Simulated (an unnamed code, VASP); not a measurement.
**Be2ZnTe3: VASP beside the unnamed code**

```
CELL_PARAMETERS angstrom
-2.05601 2.05601 8.81640
2.05601 -2.05601 8.81640
2.05601 2.05601 -8.81640
ATOMIC_POSITIONS crystal
Be 0.67120 0.67120 0.00000
Be 0.32880 0.32880 0.00000
Zn 0.00000 0.00000 0.00000
Te 0.59356 0.09356 0.50000
Te 0.25000 0.75000 0.50000
Te 0.90644 0.40644 0.50000
```

Alike in both runs: functional PBE; k mesh 10 × 10 × 10; occupations gaussian, width 0.02 eV; no spin polarisation.

The unnamed code relaxed the structure, and its values are those at the end. VASP's run is a single point on that final structure, the one shown.

```csv
,VASP,unnamed code
version,VASP 6.6.1,unnamed code
potentials or method,"VASP PAW PBE potentials, release 64 (Be, Zn, Te), cutoff 520 eV","scalar-relativistic, plane waves, PAW"
valence electrons in the cell,34,64
```

|  | VASP | unnamed code | unnamed code less VASP |
| --- | --- | --- | --- |
| gap on the k mesh at the Fermi level (eV) | 1.98 | 1.99 | +0.010 |
| least direct gap on the mesh (eV) | 1.98 | 1.99 | +0.010 |
| pressure (GPa) | 0.2 | 0.0 | -0.12 |
| rms of the force components (eV/Å) | 0.004 | 0.004 | +0.0002 |

VASP's potentials hold 34 valence electrons a cell and the unnamed code's 64, so a difference there can come from the potentials and not from the codes.

Spin-orbit coupling is off throughout.

Cost of the runs:

- unnamed code: 264 s of wall time on 1 thread of an Intel Xeon at 2.5 GHz (Skylake/Cascade Lake), started by `dft run input.yaml --threads 1 --pin off --max-ram 2560MiB --backend cpu --events-out ev --progress --plain --runs-dir out`.

Each run was timed once on a host shared with other jobs, which can slow it. The unnamed code's time covers its whole relaxation, of 2 steps. The unnamed code was a development build.
